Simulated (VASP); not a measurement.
# Sr2NbBiO6 (Pn-3) in VASP: further runs

Sr2NbBiO6 is run at these levels: r2SCAN, r2SCAN+D3(BJ); tasks: electric field gradients.

All numbers are computed with VASP 6.6.1; they aren't measurements. Logs are shortened: lines on timing, memory, paths and dates and some standing lists are left out, and cuts for length are marked.

## (1) The cell of the first run

The structure is cubic, space group Pn-3 (No. 201). The conventional cell has a = 8.517 Å, b = 8.517 Å, c = 8.517 Å, α = 90.00°, β = 90.00°, γ = 90.00°. Within 3.9 Å of Sr (site symmetry 23) lie 12 O at 3.00 Å and 4 Nb at 3.69 Å and 4 Bi at 3.69 Å. Sr (site symmetry 222) has 8 O at 2.51 to 3.12 Å within 3.3 Å. Within 2.7 Å of Nb (site symmetry -3) lie 6 O at 2.03 Å. Bi (site symmetry -3) has 6 O at 2.35 Å within 3.1 Å. Within 2.7 Å of O (site symmetry 1) lie 1 Nb at 2.03 Å and 1 Bi at 2.35 Å and 1 Sr at 2.51 Å.

## (2) Electric field gradients, r2SCAN

POSCAR

```
Sr2NbBiO6
1.0
    8.5173262700      0.0000000000      0.0000000000
    0.0000000000      8.5173262700      0.0000000000
    0.0000000000      0.0000000000      8.5173262700
Sr Nb Bi O
8 4 4 24
Direct
    0.5000000000      0.5000000000      0.5000000000
    0.0000000000      0.0000000000      0.0000000000
    0.0000000000      0.0000000000      0.5000000000
    0.0000000000      0.5000000000      0.0000000000
    0.5000000000      0.0000000000      0.0000000000
    0.5000000000      0.5000000000      0.0000000000
    0.5000000000      0.0000000000      0.5000000000
    0.0000000000      0.5000000000      0.5000000000
    0.2500000000      0.2500000000      0.2500000000
    0.2500000000      0.7500000000      0.7500000000
    0.7500000000      0.2500000000      0.7500000000
    0.7500000000      0.7500000000      0.2500000000
    0.7500000000      0.7500000000      0.7500000000
    0.7500000000      0.2500000000      0.2500000000
    0.2500000000      0.7500000000      0.2500000000
    0.2500000000      0.2500000000      0.7500000000
    0.2130121500      0.2968979100      0.4805308400
    0.2130121500      0.7031020900      0.5194691600
    0.7869878500      0.2968979100      0.5194691600
    0.7869878500      0.7031020900      0.4805308400
    0.2968979100      0.4805308400      0.2130121500
    0.7031020900      0.5194691600      0.2130121500
    0.2968979100      0.5194691600      0.7869878500
    0.7031020900      0.4805308400      0.7869878500
    0.4805308400      0.2130121500      0.2968979100
    0.5194691600      0.2130121500      0.7031020900
    0.5194691600      0.7869878500      0.2968979100
    0.4805308400      0.7869878500      0.7031020900
    0.2869878500      0.2031020900      0.0194691600
    0.2869878500      0.7968979100      0.9805308400
    0.7130121500      0.2031020900      0.9805308400
    0.7130121500      0.7968979100      0.0194691600
    0.2031020900      0.0194691600      0.2869878500
    0.7968979100      0.9805308400      0.2869878500
    0.2031020900      0.9805308400      0.7130121500
    0.7968979100      0.0194691600      0.7130121500
    0.0194691600      0.2869878500      0.2031020900
    0.9805308400      0.2869878500      0.7968979100
    0.9805308400      0.7130121500      0.2031020900
    0.0194691600      0.7130121500      0.7968979100
```

INCAR.step1

```
SYSTEM = Sr2NbBiO6
ALGO = Normal ; EDIFF = 1E-4
ENCUT = 520 ; GGA = PE
ISMEAR = -1 ; LASPH = .True.
LCHARG = .False. ; LREAL = Auto
LUSENCCL = .False. ; LWAVE = .True.
NBANDS = 194 ; NELM = 80
PREC = Accurate ; SIGMA = 0.02
```

INCAR.step2

```
SYSTEM = Sr2NbBiO6
ALGO = Normal ; EDIFF = 1E-8
ENCUT = 520 ; ISIF = 2
ISMEAR = -1 ; ISTART = 1
LASPH = .True. ; LCHARG = .False.
LEFG = .True. ; LMIXTAU = .True.
LREAL = Auto ; LUSENCCL = .False.
LWAVE = .False. ; METAGGA = R2SCAN
NBANDS = 194 ; NELM = 80
PREC = Accurate ; SIGMA = 0.02
```

KPOINTS

```
k-points
0
Gamma
  3 3 3
  0 0 0
```

Potentials or basis: VASP PAW PBE potentials, release 64 (Sr_sv, Nb_sv, Bi_d, O).

On the command line:

```sh
$ cat potpaw_PBE.64/Sr_sv/POTCAR potpaw_PBE.64/Nb_sv/POTCAR potpaw_PBE.64/Bi_d/POTCAR potpaw_PBE.64/O/POTCAR > POTCAR
$ cp INCAR.step1 INCAR
$ mpirun -np 1 vasp_std > vasp.out
$ cp INCAR.step2 INCAR
$ mpirun -np 1 vasp_std > vasp.out
```

OUTCAR:

```text
SYSTEM = Sr2NbBiO6
   EDIFF = 1E-8
   ENCUT = 520
   ISIF = 2
   ISMEAR = -1
   ISTART = 1
   LASPH = .True.
   LREAL = Auto
   METAGGA = R2SCAN
   NELM = 80
   PREC = Accurate

 ion  position               nearest neighbor table
   1  0.500  0.500  0.500-  17 3.00  18 3.00  19 3.00  20 3.00  21 3.00  22 3.00  23 3.00  24 3.00
                            25 3.00  26 3.00  27 3.00  28 3.00  13 3.69  14 3.69  15 3.69  16 3.69
   2  0.000  0.000  0.000-  29 3.00  30 3.00  31 3.00  32 3.00  33 3.00  34 3.00  35 3.00  36 3.00
                            37 3.00  38 3.00  39 3.00  40 3.00  13 3.69  14 3.69  15 3.69  16 3.69
   3  0.000  0.000  0.500-  33 2.51  34 2.51  35 2.51  36 2.51  17 3.12  18 3.12  19 3.12  20 3.12
                            37 3.52  38 3.52  39 3.52  40 3.52  13 3.69  14 3.69  15 3.69  16 3.69
   4  0.000  0.500  0.000-  37 2.51  38 2.51  39 2.51  40 2.51  21 3.12  22 3.12  23 3.12  24 3.12
                            29 3.52  30 3.52  31 3.52  32 3.52  13 3.69  14 3.69  15 3.69  16 3.69
   5  0.500  0.000  0.000-  29 2.51  30 2.51  31 2.51  32 2.51  25 3.12  26 3.12  27 3.12  28 3.12
                            33 3.52  34 3.52  35 3.52  36 3.52  13 3.69  14 3.69  15 3.69  16 3.69
   6  0.500  0.500  0.000-  21 2.51  22 2.51  23 2.51  24 2.51  29 3.12  30 3.12  31 3.12  32 3.12
                            25 3.52  26 3.52  27 3.52  28 3.52  13 3.69  14 3.69  15 3.69  16 3.69
   7  0.500  0.000  0.500-  25 2.51  26 2.51  27 2.51  28 2.51  33 3.12  34 3.12  35 3.12  36 3.12
                            17 3.52  18 3.52  19 3.52  20 3.52  13 3.69  14 3.69  15 3.69  16 3.69
   8  0.000  0.500  0.500-  17 2.51  18 2.51  19 2.51  20 2.51  37 3.12  38 3.12  39 3.12  40 3.12
                            21 3.52  22 3.52  23 3.52  24 3.52  13 3.69  14 3.69  15 3.69  16 3.69
   9  0.250  0.250  0.250-  17 2.03  21 2.03  25 2.03  29 2.03  33 2.03  37 2.03   7 3.69   8 3.69
[... 37 lines left out ...]
  39  0.981  0.713  0.203-  12 2.03  15 2.35   4 2.51   2 3.00   8 3.12   3 3.52
  40  0.019  0.713  0.797-  10 2.03  13 2.35   4 2.51   2 3.00   8 3.12   3 3.52

  LATTYP: Found a simple cubic cell.
 ALAT       =     8.5173262700

  Lattice vectors:

 A1 = (   8.5173262700,   0.0000000000,   0.0000000000)
 A2 = (   0.0000000000,   8.5173262700,   0.0000000000)
 A3 = (   0.0000000000,   0.0000000000,   8.5173262700)

Analysis of symmetry for initial positions (statically):
=====================================================================
 Subroutine PRICEL returns:
 Original cell was already a primitive cell.

 Routine SETGRP: Setting up the symmetry group for a
 simple cubic supercell.

 Subroutine GETGRP returns: Found 24 space group operations
 (whereof 12 operations were pure point group operations)
 out of a pool of 48 trial point group operations.

The static configuration has the point symmetry T   .
 The point group associated with its full space group is T_h .

Analysis of symmetry for dynamics (positions and initial velocities):
=====================================================================
 Subroutine PRICEL returns:
 Original cell was already a primitive cell.

 Routine SETGRP: Setting up the symmetry group for a
 simple cubic supercell.

 Subroutine GETGRP returns: Found 24 space group operations
 (whereof 12 operations were pure point group operations)
 out of a pool of 48 trial point group operations.

The dynamic configuration has the point symmetry T   .
 The point group associated with its full space group is T_h .

 Subroutine INISYM returns: Found 24 space group operations
 (whereof 12 operations are pure point group operations),
 and found     1 'primitive' translations

----------------------------------------------------------------------------------------

                                     Primitive cell

  volume of cell :     617.8881

  direct lattice vectors                    reciprocal lattice vectors
     8.517326270  0.000000000  0.000000000     0.117407737  0.000000000  0.000000000
     0.000000000  8.517326270  0.000000000     0.000000000  0.117407737  0.000000000
     0.000000000  0.000000000  8.517326270     0.000000000  0.000000000  0.117407737

  length of vectors
     8.517326270  8.517326270  8.517326270     0.117407737  0.117407737  0.117407737

  position of ions in fractional coordinates (direct lattice)
     0.500000000  0.500000000  0.500000000
     0.000000000  0.000000000  0.000000000
     0.000000000  0.000000000  0.500000000
     0.000000000  0.500000000  0.000000000
     0.500000000  0.000000000  0.000000000
     0.500000000  0.500000000  0.000000000
[... 142 lines left out ...]
   EFERMI =   0.00;   METHOD = LEGACY
   ISMEAR =    -1;   SIGMA  =   0.02  broadening in eV -4-tet -1-fermi 0-gaus
   EFERMI_NEDOS =   21; number of points for ismear=-14 and -15
   IALGO  =     38    algorithm
   IMIX   =      4    mixing-type and parameters
     AMIX     =   0.40;   BMIX     =  1.00
     AMIX_MAG =   1.60;   BMIX_MAG =  1.00
  volume/ion in A,a.u.               =      15.45       104.24
  Fermi-wavevector in a.u.,A,eV,Ry     =   1.336241  2.525128 24.293730  1.785539
  Thomas-Fermi vector in A             =   2.464882
   LORBIT       =      0    0 simple, 1 ext, 2 COOP (PROOUT), +10 PAW based schemes
   METAGGA = R2SCAN    functional components
   LHFCALC =     F    Hartree Fock is set to
   AEXX    =    0.0000 exact exchange contribution
   IVDW    =     0    specifies the selected vdW correction
   LEPSILON=     F    determine dielectric tensor
   LRPA    =     F    only Hartree local field effects (RPA)
 non-spin polarized calculation
  energy-cutoff  :      520.00
  volume of cell :      617.89
 maximum number of plane-waves:     16668
 NGX is ok and might be reduce to    64

 number of electron     336.0000031 magnetization

 Free energy of the ion-electron system (eV)
  ---------------------------------------------------
  ext. energy  EPLUGINS =         0.00000000
  ---------------------------------------------------
  free energy    TOTEN  =      -704.26184146 eV

  energy without entropy =     -704.26184146  energy(sigma->0) =     -704.26184146

 E-fermi :   4.6489     XC(G=0): -10.9208

 val. band max:        4.0761448359   @ k =   0.3333   0.3333   0.3333
 cond. band min:       6.8380857398   @ k =   0.3333   0.3333   0.3333
 fundamental gap:      2.7619409039
 Fermi energy:         4.6489442697

 k-point     1 :       0.0000    0.0000    0.0000
  band No.  band energies     occupation
      1     -53.3130      2.00000
      2     -53.3130      2.00000
      3     -53.3130      2.00000
      4     -53.3130      2.00000
      5     -31.7023      2.00000
      6     -31.7019      2.00000
[... 721 lines left out ...]
    179       7.3182      0.00000
    180       7.3531      0.00000
 [bands above 180 left out]

------------------------ aborting loop because EDIFF is reached ----------------------------------------

  FORCE on cell =-STRESS in cart. coord.  units (eV):
  Direction    XX          YY          ZZ          XY          YZ          ZX
  --------------------------------------------------------------------------------------
  -------------------------------------------------------------------------------------
  Total      -19.7823244    -19.7823244    -19.7823244     -0.0000000     -0.0000000     -0.0000000
  in kB      -51.2953562    -51.2953562    -51.2953562     -0.0000000     -0.0000000     -0.0000000
  external PRESSURE =     -51.2953562 kB  Pullay stress =       0.0000000 kB

 VOLUME and BASIS-vectors are now :
 -----------------------------------------------------------------------------
  energy-cutoff  :      520.00
  volume of cell :      617.89
      direct lattice vectors                 reciprocal lattice vectors
     8.517326270  0.000000000  0.000000000     0.117407737  0.000000000  0.000000000
     0.000000000  8.517326270  0.000000000     0.000000000  0.117407737  0.000000000
     0.000000000  0.000000000  8.517326270     0.000000000  0.000000000  0.117407737

 POSITION                                       TOTAL-FORCE (eV/Angst)
 -----------------------------------------------------------------------------------
      4.25866      4.25866      4.25866         0.000000     -0.000000      0.000000
      0.00000      0.00000      0.00000         0.000000     -0.000000      0.000000
      0.00000      0.00000      4.25866         0.000000     -0.000000      0.000000
      0.00000      4.25866      0.00000         0.000000     -0.000000      0.000000
      4.25866      0.00000      0.00000         0.000000     -0.000000      0.000000
      4.25866      4.25866      0.00000         0.000000     -0.000000      0.000000
[... 32 lines left out ...]
      8.35150      6.07296      1.72989        -0.511269      0.089829      0.176856
      0.16583      6.07296      6.78744         0.511269      0.089829     -0.176856
 -----------------------------------------------------------------------------------
    total drift:                               -0.000000      0.000000      0.000000

  FREE ENERGIE OF THE ION-ELECTRON SYSTEM (eV)
  ---------------------------------------------------
  free  energy   TOTEN  =      -704.2618414573 eV

  energy  without entropy=     -704.2618414573  energy(sigma->0) =     -704.26184146

 Electric field gradients (V/A^2)
---------------------------------------------------------------------
 ion       V_xx      V_yy      V_zz      V_xy      V_xz      V_yz
---------------------------------------------------------------------
   1      -0.000    -0.000     0.000    -0.000     0.000    -0.000
   2      -0.000    -0.000     0.000    -0.000    -0.000    -0.000
   3     -68.148   143.830   -75.682     0.000    -0.000    -0.000
   4     143.830   -75.682   -68.148     0.000     0.000     0.000
   5     -75.682   -68.148   143.830    -0.000     0.000    -0.000
   6     -68.148   143.830   -75.682     0.000     0.000    -0.000
[... 32 lines left out ...]
  39      25.002   -12.683   -12.319     4.706     6.339    -9.518
  40      25.002   -12.683   -12.319    -4.706     6.339     9.518
---------------------------------------------------------------------

 Electric field gradients after diagonalization (V/A^2)
 (convention: |V_zz| > |V_xx| > |V_yy|)
----------------------------------------------------------------------
 ion       V_xx      V_yy      V_zz     asymmetry (V_yy - V_xx)/ V_zz
----------------------------------------------------------------------
   1      -0.000    -0.000     0.000       0.088
   2      -0.000    -0.000     0.000       0.041
   3     -75.682   -68.148   143.830       0.052
   4     -75.682   -68.148   143.830       0.052
   5     -75.682   -68.148   143.830       0.052
   6     -75.682   -68.148   143.830       0.052
[... 32 lines left out ...]
  39     -23.282    -3.029    26.311       0.770
  40     -23.282    -3.029    26.311       0.770
----------------------------------------------------------------------

           NMR quadrupolar parameters

 Cq : quadrupolar parameter    Cq=e*Q*V_zz/h
 eta: asymmetry parameters     (V_yy - V_xx)/ V_zz
 Q  : nuclear electric quadrupole moment in mb (millibarn)
----------------------------------------------------------------------
 ion       Cq(MHz)       eta       Q (mb)
----------------------------------------------------------------------
   1       0.000       0.088       1.000
   2       0.000       0.041       1.000
   3       0.348       0.052       1.000
   4       0.348       0.052       1.000
   5       0.348       0.052       1.000
   6       0.348       0.052       1.000
[... 32 lines left out ...]
  39       0.064       0.770       1.000
  40       0.064       0.770       1.000
----------------------------------------------------------------------
```

Wall time 7.6 min (1 × NVIDIA H100 80GB with 1 thread of AMD EPYC 7R13 (Zen 3), shared host); peak memory 1.8 GiB.

Results:

| Property | Result |
| --- | --- |
| Free energy | -704.2618 eV |
| Pressure | -5.1 GPa |
| Largest force | 0.548 eV/Å |
| Band gap on the k mesh | 2.76 eV |
| Largest electric field gradient by atom | Sr -0.0, +143.8 (each value once); Nb -7.3; Bi -8.7; O +26.3 V/Å² |

Forces on the atoms (eV/Å):
```
Sr   0.000  0.000  0.000
Sr   0.000  0.000  0.000
Sr   0.000  0.000  0.000
Sr   0.000  0.000  0.000
Sr   0.000  0.000  0.000
Sr   0.000  0.000  0.000
Sr   0.000  0.000  0.000
Sr   0.000  0.000  0.000
Nb   0.000  0.000  0.000
Nb   0.000  0.000  0.000
Nb   0.000  0.000  0.000
Nb   0.000  0.000  0.000
Bi   0.000  0.000  0.000
Bi   0.000  0.000  0.000
Bi   0.000  0.000  0.000
Bi   0.000  0.000  0.000
O    0.090 -0.177 -0.511
O    0.090  0.177  0.511
O   -0.090 -0.177  0.511
O   -0.090  0.177 -0.511
O   -0.177 -0.511  0.090
O    0.177  0.511  0.090
O   -0.177  0.511 -0.090
O    0.177 -0.511 -0.090
O   -0.511  0.090 -0.177
O    0.511  0.090  0.177
O    0.511 -0.090 -0.177
O   -0.511 -0.090  0.177
O   -0.090  0.177  0.511
O   -0.090 -0.177 -0.511
O    0.090  0.177 -0.511
O    0.090 -0.177  0.511
O    0.177  0.511 -0.090
O   -0.177 -0.511 -0.090
O    0.177 -0.511  0.090
O   -0.177  0.511  0.090
O    0.511 -0.090  0.177
O   -0.511 -0.090 -0.177
O   -0.511  0.090  0.177
O    0.511  0.090 -0.177
```

Electric field gradients, principal values (V/Å²):
```csv
atom,least,middle,greatest (by size)
1 Sr,0.000,0.000,0.000
2 Sr,0.000,0.000,0.000
3 Sr,-68.148,-75.682,143.830
4 Sr,-68.148,-75.682,143.830
5 Sr,-68.148,-75.682,143.830
6 Sr,-68.148,-75.682,143.830
7 Sr,-68.148,-75.682,143.830
8 Sr,-68.148,-75.682,143.830
9 Nb,3.641,3.641,-7.283
10 Nb,3.641,3.641,-7.283
11 Nb,3.641,3.641,-7.283
12 Nb,3.641,3.641,-7.283
13 Bi,4.342,4.342,-8.684
14 Bi,4.342,4.342,-8.684
15 Bi,4.342,4.342,-8.684
16 Bi,4.342,4.342,-8.684
17 O,-3.029,-23.282,26.311
18 O,-3.029,-23.282,26.311
19 O,-3.029,-23.282,26.311
20 O,-3.029,-23.282,26.311
21 O,-3.029,-23.282,26.311
22 O,-3.029,-23.282,26.311
23 O,-3.029,-23.282,26.311
24 O,-3.029,-23.282,26.311
25 O,-3.029,-23.282,26.311
26 O,-3.029,-23.282,26.311
27 O,-3.029,-23.282,26.311
28 O,-3.029,-23.282,26.311
29 O,-3.029,-23.282,26.311
30 O,-3.029,-23.282,26.311
31 O,-3.029,-23.282,26.311
32 O,-3.029,-23.282,26.311
33 O,-3.029,-23.282,26.311
34 O,-3.029,-23.282,26.311
35 O,-3.029,-23.282,26.311
36 O,-3.029,-23.282,26.311
37 O,-3.029,-23.282,26.311
38 O,-3.029,-23.282,26.311
39 O,-3.029,-23.282,26.311
40 O,-3.029,-23.282,26.311
```

Caveat: the cell stands under tension; without QUAD_EFG the Cq values of the log hold for a quadrupole moment of 1 mb, not for the nuclei; the PAW data sets were made with another functional, which shifts forces and pressure a little; spin-orbit coupling is left out, which moves the levels of the heavy elements; an odd mesh through Γ misses points on the zone boundary, where band edges can lie.

[end of part 1 of 2]
